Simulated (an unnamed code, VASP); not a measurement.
## SiC2: VASP beside the unnamed code

Contents of POSCAR:

```
SiC2
1.0
    2.9375683921      0.0000000000      0.0000000000
   -1.4687841961      2.5440088529      0.0000000000
    0.0000000000      0.0000000000      7.2261035319
C Si
4 2
Direct
    0.0000000000      0.0000000000      0.8886544379
    0.6666666667      0.3333333333      0.5352853117
    0.3333333333      0.6666666667      0.4647146883
    0.0000000000      0.0000000000      0.1113455621
    0.3333333333      0.6666666667      0.2036870810
    0.6666666667      0.3333333333      0.7963129190
```

INCAR.step1

```
ALGO = Normal
EDIFF = 1E-4
ENCUT = 520
GGA = PE
ISMEAR = 0
LASPH = T
LCHARG = F
LREAL = F
LWAVE = T
NBANDS = 21
NELM = 100
PREC = Accurate
SIGMA = 0.01
```

Contents of INCAR.step2:

```
ALGO = Normal
EDIFF = 1E-7
ENCUT = 520
ISIF = 2
ISMEAR = 0
ISTART = 1
LASPH = T
LCHARG = T
LELF = T
LMIXTAU = T
LREAL = F
LVHAR = T
LWAVE = F
METAGGA = R2SCAN
NBANDS = 21
NELM = 100
PREC = Accurate
SIGMA = 0.01
```

Contents of KPOINTS:

```
k-points
0
Gamma
  12 12 4
```

Input for the unnamed code:

```yaml
crystal:
  lattice:
    - [2.9375683921, 0.0, 0.0]
    - [-1.4687841961, 2.5440088529, 0.0]
    - [0.0, 0.0, 7.2261035319]
  atoms:
    - { symbol: C, position: [0.0, 0.0, 0.8886544379] }
    - { symbol: C, position: [0.6666666667, 0.3333333333, 0.5352853117] }
    - { symbol: Si, position: [0.3333333333, 0.6666666667, 0.203687081] }
    - { symbol: Si, position: [0.6666666667, 0.3333333333, 0.796312919] }
    - { symbol: C, position: [0.3333333333, 0.6666666667, 0.4647146883] }
    - { symbol: C, position: [0.0, 0.0, 0.1113455621] }
kpoints:
  mp_grid: { grid: [12, 12, 4] }
  band_path:
    path:
      - [0.0, 0.0, 0.0]
      - [0.5, 0.0, 0.0]
      - [0.3333333333, 0.3333333333, 0.0]
      - [0.0, 0.0, 0.5]
      - [0.5, 0.0, 0.5]
      - [0.3333333333, 0.3333333333, 0.5]
      - [0.0, 0.325521, 0.338542]
    npoints: 1
hamiltonian:
  xc: r2scan
scf:
  occupations: { method: fixed }
  n_extra_bands: 5
output:
  forces: true
  stress: true
  eigenvalues: true
```

Alike in both runs: task single point; functional r2SCAN; k mesh 12 × 12 × 4; no spin polarisation.

|  | VASP | unnamed code |
| --- | --- | --- |
| version | VASP 6.6.1 | unnamed code |
| potentials or method | VASP PAW PBE potentials, release 64 (C, Si) | plane waves, PAW |
| plane-wave cutoff (eV) | 520 | 500 |
| occupations | gaussian, width 0.01 eV | fixed |
| valence electrons in the cell | 24 | 24 |

```csv
,VASP,unnamed code,unnamed code less VASP
gap on the k mesh at the Fermi level (eV),1.87,1.86,-0.010
pressure (GPa),-0.1,0.0,+0.13
rms of the force components (eV/Å),0.015,0.001,-0.0140
```

VASP's potentials were made for PBE, not for r2SCAN.

Run times:

- unnamed code: 3.1 s of wall time on 4 threads of an Arm Neoverse V1, started by `dft run input.yaml --threads 4 --pin off --max-ram 6451MiB --backend cpu --events-out ev --progress --plain --runs-dir out`.

Each time is that of a single run on a host shared with other jobs, which can slow it. A run may also have computed things that aren't shown. The unnamed code was a development build.
